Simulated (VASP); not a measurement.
Set up this calculation in VASP 6.6.1, as the native input.

- Task: single point
- Functional: PBEsol
- Potentials or basis: VASP PAW PBE potentials, release 64 (K_sv, Nb_sv, Ta_pv, O)
- Cutoff: 600 eV
- k mesh: 6 × 4 × 4
- Occupations: gaussian, width 0.02 eV
- Spin: no spin polarisation
- Dipole correction: no
- Further INCAR settings: ALGO = Normal; EDIFF = 1e-06; NBANDS = 95

The structure of K4TaNb3O12 lies in POSCAR:

```
K4TaNb3O12
1.0
   -3.9862603367      0.0000000000     -3.9862603367
    3.9862638932     -3.9861841165     -3.9862638932
   -3.9862638932     -3.9861841165      3.9862638932
K Nb Ta O
4 3 1 12
Direct
    0.5000000000      0.7492799440      0.7492799440
    0.5000000000      0.2507200560      0.2507200560
    0.0000000000      0.0000000000      0.5000000000
    0.0000000000      0.5000000000      0.0000000000
    0.5000000000      0.2498701018      0.7501298982
    0.5000000000      0.7501298982      0.2498701018
    0.0000000000      0.5000000000      0.5000000000
    0.0000000000      0.0000000000      0.0000000000
    0.5000000000      0.0000000000      0.5000000000
    0.0000000000      0.7499580143      0.7499580143
    0.5000000000      0.5000000000      0.0000000000
    0.0000000000      0.2500419857      0.2500419857
    0.7499142662      0.3749535639      0.6250464361
    0.2498784232      0.1249354872      0.8750645128
    0.7501215768      0.8750645128      0.1249354872
    0.2500857338      0.6250464361      0.3749535639
    0.7501215768      0.1249354872      0.8750645128
    0.7499142662      0.6250464361      0.3749535639
    0.2500857338      0.3749535639      0.6250464361
    0.2498784232      0.8750645128      0.1249354872
```

One way to write it, as run:

INCAR

```
SYSTEM = K4TaNb3O12
PREC = Accurate
ENCUT = 600
EDIFF = 1E-6
ISMEAR = 0
SIGMA = 0.02
LREAL = .False.
LASPH = .True.
NELM = 120
ALGO = Normal
ISIF = 2
LWAVE = .False.
LCHARG = .True.
GGA = PS
LELF = .True.
LVHAR = .True.
NBANDS = 95
GGA_COMPAT = .False.
```

KPOINTS

```
regular mesh
0
Gamma
  6 4 4
  0 0 0
```

Potentials or basis: VASP PAW PBE potentials, release 64 (K_sv, Nb_sv, Ta_pv, O).

Launch:

```sh
$ cat potpaw_PBE.64/K_sv/POTCAR potpaw_PBE.64/Nb_sv/POTCAR potpaw_PBE.64/Ta_pv/POTCAR potpaw_PBE.64/O/POTCAR > POTCAR
$ mpirun -np 1 vasp_std > vasp.out
```

It gave:

* Pressure: 0.0 GPa
* Largest force: 0.080 eV/Å
* Band gap on the k mesh: 1.63 eV (least direct gap 1.67 eV)

Caveat: the PAW data sets were made with another functional, which shifts forces and pressure a little; spin-orbit coupling is left out, which moves the levels of the heavy elements.

It took 38 min on 1 thread of Intel Xeon 8259CL, with other jobs on the host, peak memory 0.83 GiB.
